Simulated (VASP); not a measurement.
# Si30As (a cell with a defect) in VASP: a series of runs, part 2 of 2

VASP 6.6.1.

### Step 3. Single point, PBE

Contents of INCAR:

```
SYSTEM = Si30As
  PREC = Accurate
  ENCUT = 400
  EDIFF = 1E-6
  ISMEAR = -1
  SIGMA = 0.01
  LREAL = Auto
  LASPH = .TRUE.
  NELM = 120
  ALGO = Normal
  ISIF = 2
  LWAVE = .FALSE.
  LCHARG = .FALSE.
  GGA = PE
  NELECT = 126.0
  NBANDS = 84
  GGA_COMPAT = .FALSE.
```

Contents of KPOINTS:

```
Automatic mesh
0
G
  1 1 1
  0 0 0
```

Contents of POSCAR:

```
Si30As
1.0
   -5.4697269700      5.4697269700      5.4697269700
    5.4697269700     -5.4697269700      5.4697269700
    5.4697269700      5.4697269700     -5.4697269700
Si As
30 1
Direct
    0.0123394642      0.0152156589      0.2628010517
   -0.0231839726      0.2301359843     -0.0192603764
    0.0329143486      0.5000871186      0.7640890529
   -0.0077906997      0.7496386058      0.5114131867
    0.2443945570      0.0113126305     -0.0022353035
    0.2551940906      0.2460316589      0.7433930473
    0.2467337963      0.7701441083      0.2507021845
    0.4974032552     -0.0152738885      0.7476629131
    0.5547646193      0.3330584890      0.5575281941
    0.4829790435      0.5002075085      0.2630685239
    0.5091129805      0.7540198117     -0.0027506857
    0.7331041425     -0.0115347622      0.4860956524
    0.7422112698      0.2505037285      0.2615735681
    0.7509011917      0.4997734832      0.0030043547
    0.7208556335      0.6664836325      0.7237946285
   -0.0064920059     -0.0022970068      0.5039943520
   -0.0208481156      0.2419193878      0.2357912026
    0.0014116792      0.5001351100      0.0072833617
   -0.0010445677      0.7356969593      0.7598790621
    0.2800929568      0.0509476070      0.2757981355
    0.2390108331      0.2591441964     -0.0027953863
    0.2759328771      0.4999146237      0.7312759891
    0.2375281266      0.7578729291      0.4939091137
    0.4956065476      0.0022514835      0.0061411658
    0.5056807250      0.2449445845      0.7533824856
    0.4796730284      0.7408296652      0.2376934913
    0.7297077207     -0.0504065379      0.7248440410
    0.7635764130      0.2641060528      0.5240070511
    0.7385752565      0.5002506551      0.2600483548
    0.7605480169      0.7545706619      0.0081555259
    0.2631630441      0.4998808012      0.4330196942
```

Potentials or basis: VASP PAW PBE potentials, release 64 (Si, As).

Run with:

```bash
> cat potpaw_PBE.64/Si/POTCAR potpaw_PBE.64/As/POTCAR > POTCAR
> mpirun -np 1 vasp_gam > vasp.out
```

Wall time 76 s (1 thread of Intel Xeon 8481C, shared host); peak memory 0.51 GiB.

Results (log left out):

| Item | Value |
| --- | --- |
| Free energy | -155.5967 eV |
| Largest force | 0.025 eV/Å |

Forces in eV/Å, atoms in the order of the input:
```
Si  -0.003 -0.006  0.003
Si  -0.008 -0.010  0.002
Si  -0.006 -0.005 -0.001
Si   0.005 -0.008  0.005
Si   0.006  0.002  0.000
Si   0.002 -0.008 -0.009
Si   0.008 -0.011  0.007
Si  -0.006 -0.011  0.001
Si   0.001  0.003 -0.008
Si   0.003 -0.021 -0.009
Si  -0.003 -0.005  0.000
Si   0.002  0.001  0.000
Si  -0.002 -0.003 -0.003
Si   0.000 -0.011  0.009
Si   0.005  0.012  0.008
Si  -0.001  0.008 -0.002
Si  -0.007  0.004 -0.012
Si   0.000  0.012 -0.008
Si   0.000  0.005  0.001
Si  -0.017 -0.002 -0.001
Si   0.000  0.005  0.009
Si   0.013  0.008  0.000
Si   0.022  0.001  0.012
Si   0.000  0.010 -0.004
Si  -0.004  0.007  0.007
Si   0.001  0.007 -0.005
Si   0.009  0.000 -0.004
Si   0.002  0.004 -0.003
Si  -0.003  0.004 -0.002
Si  -0.007 -0.005  0.009
As  -0.012  0.013 -0.003
```

Levels at points of the mesh, in eV from the Fermi level:
```csv
k point,band 60,band 61,band 62,band 63,band 64,band 65,band 66,band 67
"(0.00, 0.00, 0.00)",-0.98,-0.89,-0.38,-0.16,0.16,0.37,0.39,0.60
```

Caveat: the k points lie up to 0.81 Å⁻¹ apart, too coarse for converged energies, forces and pressures; the cell carries a net charge on a neutralising background, which shifts energy and pressure; the cell is charged against a uniform background, so pressure and absolute levels hang on convention.

### Step 4. Single point, PBE

Contents of INCAR:

```
SYSTEM = Si30As
PREC     = Accurate       ! precision mode
ENCUT    = 400            ! plane-wave cutoff, eV
EDIFF    = 1E-6           ! SCF threshold, eV
ISMEAR   = -1             ! smearing method
SIGMA    = 0.01           ! smearing width, eV
LREAL    = Auto         
LASPH    = .TRUE.         ! aspherical terms in the spheres
NELM     = 120            ! most SCF steps
ALGO     = Normal         ! electronic algorithm
ISIF     = 2              ! what is computed and relaxed
LWAVE    = .FALSE.        ! write WAVECAR
LCHARG   = .FALSE.        ! write CHGCAR
GGA      = PE             ! functional
NELECT   = 126.0        
NBANDS   = 84             ! bands
GGA_COMPAT= .FALSE.
```

Contents of KPOINTS:

```
regular mesh
0
G
  1 1 1
  0 0 0
```

Contents of POSCAR:

```
Si30As
1.0
   -5.4697269700      5.4697269700      5.4697269700
    5.4697269700     -5.4697269700      5.4697269700
    5.4697269700      5.4697269700     -5.4697269700
Si As
30 1
Direct
   -0.0007777353     -0.0078087993      0.2352005881
   -0.0010887198      0.2332077098     -0.0056643595
    0.0016208304      0.5199235749      0.7576009777
    0.0015913957      0.7557439380      0.5218069413
    0.2471579491      0.0034011753      0.0055461635
    0.2361393004      0.2708864644      0.7221430835
    0.2362414079      0.7198378496      0.2731652801
    0.4883698976      0.0039065935      0.7510908721
    0.4975093848      0.2315718878      0.4915390685
    0.4974738255      0.4893389587      0.2332598148
    0.4881323171      0.7488947844      0.0055616122
    0.7512309156      0.0016651654      0.5013944965
    0.7631505234      0.2555867976      0.2576497891
    0.7514003025      0.4996170769      0.0038216716
    0.6961483673      0.7267338062      0.7287405792
   -0.0060790969     -0.0067881816      0.4835860207
    0.0218379273      0.2582363814      0.2603382231
   -0.0059681224      0.4817267872     -0.0047309491
   -0.0277338340      0.7599725768      0.7618731287
    0.2452290594     -0.0244008523      0.2484568256
    0.2447019764      0.2460701434     -0.0223509328
    0.2435582265      0.5528300620      0.7215154470
    0.2436525639      0.7198078664      0.5551042157
    0.4931718740     -0.0011504231      0.0009298453
    0.4911748822      0.2584058597      0.7450435867
    0.4910373067      0.7428305878      0.2601216675
    0.7287694654     -0.0073670953      0.7406746301
    0.7602778937      0.2572102790      0.5088031844
    0.7604504800      0.5067886414      0.2592926498
    0.7288591408      0.7387603663     -0.0052973394
    0.4105267982      0.4283598638      0.4303260497
```

Run with:

```bash
> cat potpaw_PBE.64/Si/POTCAR potpaw_PBE.64/As/POTCAR > POTCAR
> mpirun -np 1 vasp_gam > vasp.out
```

It took 69 s on 1 thread of Intel Xeon 8481C, shared host; peak memory 0.51 GiB.

The run converged. Its results:

* Free energy: -155.5966 eV
* Largest force: 0.027 eV/Å

Forces in eV/Å, atoms in the order of the input:
```
Si   0.002 -0.002  0.003
Si  -0.003  0.000  0.003
Si  -0.002  0.006 -0.004
Si  -0.001  0.001  0.000
Si  -0.009  0.001  0.000
Si  -0.005  0.000  0.003
Si  -0.003  0.001  0.009
Si   0.000  0.000 -0.005
Si  -0.012  0.021 -0.012
Si  -0.008 -0.009  0.012
Si   0.000  0.003  0.004
Si   0.005 -0.002  0.000
Si   0.006  0.000 -0.007
Si   0.000 -0.001 -0.003
Si   0.012  0.009  0.010
Si   0.002 -0.001 -0.001
Si  -0.011  0.003 -0.002
Si   0.002 -0.003 -0.003
Si   0.000 -0.001 -0.002
Si   0.007 -0.011 -0.005
Si   0.007  0.006 -0.001
Si   0.007  0.001 -0.004
Si   0.010 -0.001  0.003
Si   0.000 -0.009  0.001
Si   0.001  0.002  0.000
Si  -0.002  0.006 -0.001
Si  -0.003 -0.001  0.004
Si   0.002 -0.001  0.004
Si  -0.001 -0.001 -0.002
Si  -0.001  0.002 -0.001
As   0.000 -0.018 -0.004
```

Levels at points of the mesh, in eV from the Fermi level:
```
           k point  band 59  band 60  band 61  band 62  band 63  band 64  band 65  band 66  band 67  band 68
(0.00, 0.00, 0.00)    -1.32    -0.98    -0.89    -0.37    -0.16     0.16     0.37     0.38     0.60     0.64
```

Caveat: the k points lie up to 0.81 Å⁻¹ apart, too coarse for converged energies, forces and pressures; the cell carries a net charge on a neutralising background, which shifts energy and pressure; the cell is charged against a uniform background, so pressure and absolute levels hang on convention.
